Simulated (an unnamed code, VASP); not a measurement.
**CdSi2: VASP beside the unnamed code**

Contents of INCAR:

```
SYSTEM = CdSi2
ALGO = Normal ; EDIFF = 1E-7
EDIFFG = -0.04 ; ENCUT = 600
GGA = PE ; IBRION = 2
ISIF = 3 ; ISMEAR = 0
LASPH = .True. ; LCHARG = .False.
LREAL = .False. ; LWAVE = .False.
NELM = 60 ; NSW = 90
PREC = Accurate ; SIGMA = 0.1
```

The input KPOINTS:

```
k-points
0
Gamma
  6 6 2
  0 0 0
```

The input POSCAR:

```
CdSi2
1.0
    3.4262854600      0.0000000000      0.0000000000
   -1.7131427300      2.9672502500      0.0000000000
    0.0000000000      0.0000000000      8.8128631600
Cd Si
2 4
Direct
    0.3333333300      0.6666666700      0.2500000000
    0.6666666700      0.3333333300      0.7500000000
    0.3333333300      0.6666666700      0.9520462800
    0.6666666700      0.3333333300      0.0479537200
    0.6666666700      0.3333333300      0.4520462800
    0.3333333300      0.6666666700      0.5479537200
```

Input for the unnamed code:

```yaml
crystal:
  lattice:
    - [3.42628546, 0.0, 0.0]
    - [-1.71314273, 2.96725025, 0.0]
    - [0.0, 0.0, 8.81286316]
  atoms:
    - { symbol: Cd, position: [0.33333333, 0.66666667, 0.25] }
    - { symbol: Cd, position: [0.66666667, 0.33333333, 0.75] }
    - { symbol: Si, position: [0.33333333, 0.66666667, 0.95204628] }
    - { symbol: Si, position: [0.66666667, 0.33333333, 0.04795372] }
    - { symbol: Si, position: [0.66666667, 0.33333333, 0.45204628] }
    - { symbol: Si, position: [0.33333333, 0.66666667, 0.54795372] }
basis:
  ecutwfc: 420
kpoints:
  mp_grid: { grid: [6, 6, 2] }
hamiltonian:
  xc: pbe
scf:
  occupations: { method: gaussian, width: 0.1 }
  lower_state_search: "off"
output:
  forces: true
  stress: true
  eigenvalues: true
relax:
  adjacent_minimum: "off"
  f_tol: 0.04
  max_steps: 70
  cell: { stress_tol: 0.4 }
```

Change from the starting cell: species swapped into the TcB2 type (P6_3/mmc, No. 194).

Alike in both runs: task relaxation of cell and atoms; functional PBE; k mesh 6 × 6 × 2; occupations gaussian, width 0.1 eV; no spin polarisation.

```csv
,VASP,unnamed code
version,VASP 6.6.1,unnamed code
potentials or method,"VASP PAW PBE potentials, release 64 (Cd, Si), cutoff 600 eV","scalar-relativistic, plane waves, PAW"
valence electrons in the cell,40,56
```

|  | VASP | unnamed code | unnamed code less VASP |
| --- | --- | --- | --- |
| gap on the k mesh at the Fermi level, each at its own relaxed structure (eV) | none | none | - |
| relaxed volume (Å³/atom) | 21.31 | 21.07 | -0.236 |
| relaxed length of the cell vector where the two differ most in proportion (Å) | 10.510 | 10.420 | -0.0905 |

A gap of «none» marks a metal or a gap that the smearing closes. VASP's potentials hold 40 valence electrons a cell and the unnamed code's 56, so a difference there can come from the potentials and not from the codes.

Noted on VASP's run: the volume moved by over 15 %.

Run times:

- unnamed code: 20 s of wall time on 1 thread of an Arm Neoverse V2, started by `dft run input.yaml --threads 1 --pin off --max-ram 2560MiB --backend cpu --events-out ev --progress --plain --runs-dir out`.

Each run was timed once on a shared host, so it is rough. The unnamed code's time covers its whole relaxation, of 9 steps. The unnamed code was a development build. These times show the scale of the cost.
